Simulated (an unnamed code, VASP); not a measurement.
## Two plane-wave programs on Ga2S3

```
Ga S
1.0
     5.73766   -3.29197    0.01840
     5.73766    3.29197    0.01840
    -3.73452    0.00000    6.15385
Ga S
4 6
Direct
  0.63945 0.44485 0.12877
  0.44485 0.63945 0.62877
  0.26492 0.13822 0.11667
  0.13822 0.26492 0.61667
  0.90855 0.10064 0.98346
  0.10064 0.90855 0.48346
  0.41387 0.25959 0.49572
  0.25959 0.41387 0.99572
  0.57059 0.75789 0.00819
  0.75789 0.57059 0.50819
```

Alike in both runs: functional r2SCAN; k mesh 6 × 6 × 4; occupations fermi-dirac, width 0.02 eV; no spin polarisation.

The unnamed code relaxed the structure, and its values are those at the end. VASP's run is a single point on that final structure, the one shown.

```csv
,VASP,unnamed code
version,VASP 6.6.1,unnamed code
potentials or method,"VASP PAW PBE potentials, release 64 (Ga_d, S), cutoff 550 eV",PAW plane waves
valence electrons in the cell,88,88
```

|  | VASP | unnamed code | unnamed code less VASP |
| --- | --- | --- | --- |
| gap on the k mesh at the Fermi level (eV) | 2.17 | 2.17 | +0.005 |
| pressure (GPa) | -2.0 | -2.0 | +0.02 |
| rms of the force components (eV/Å) | 0.005 | 0.003 | -0.0029 |

VASP's potentials were made for PBE, not for r2SCAN. With one functional, cell and mesh, what is left measures potentials, basis and numerics. The unnamed code's warnings: stress scf threshold loose.

How long it took:

|  | unnamed code | VASP |
| --- | --- | --- |
| wall time | 131 s | not given |
| run on | 4 threads | 1 core |
| processor | Intel Xeon Platinum 8488C (Sapphire Rapids) | Intel Xeon 8259CL |
| launch command | `dft run input.yaml --threads 4 --pin off --max-ram 10240MiB --backend cpu --events-out ev --progress --plain --runs-dir out` | `mpirun -np 1 vasp_std > vasp.out` |

Each time is that of a single run on a host shared with other jobs, which can slow it. The unnamed code's time covers its whole relaxation, of 6 steps. The unnamed code was a development build.
